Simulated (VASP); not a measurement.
**Ag: single point with r2SCAN**

Crystal: Ag.

```
Ag
1.0
     0.00000    1.87965    1.87965
     1.87965    0.00000    1.87965
     1.87965    1.87965    0.00000
Ag
1
Cartesian
  0.0000 0.0000 0.0000
```

This cell differs from its parent crystal: strain -0.080 along x and y, -0.080 along z.

- Program: VASP 6.6.1
- Task: single point
- Functional: r2SCAN
- Potentials or basis: VASP PAW PBE potentials, release 64 (Ag)
- Cutoff: 520 eV
- k mesh: 20 × 20 × 20
- Occupations: gaussian, width 0.15 eV
- Spin: no spin polarisation
- Dipole correction: no
- Further INCAR settings: ALGO = Normal; EDIFF = 1e-07; NBANDS = 12

The pressure is 58.7 GPa. The band gap on the k mesh is zero (an odd number of electrons rules out a gap without spin polarisation).

Levels at points of the mesh, in eV from the Fermi level:
```
           k point  band 4  band 5  band 6  band 7  band 8  band 9
(0.00, 0.00, 0.00)   -6.36   -4.73   -4.73   16.91   22.25   22.25
(0.50, 0.00, 0.00)   -3.48   -3.48   -1.19    5.34   16.19   21.29
(0.50, 0.50, 0.00)   -3.14   -3.14    1.43    9.20   12.46   12.46
```

Wall time 88 s on 1 thread of Intel(R) Xeon(R) Platinum 8488C (Sapphire Rapids), with other jobs on the host, peak memory 0.16 GiB.

Caveat: the cell differs from its parent crystal (strain -0.080 along x and y, -0.080 along z); the cell stands under pressure; the PAW data sets were made with another functional, which shifts forces and pressure a little.
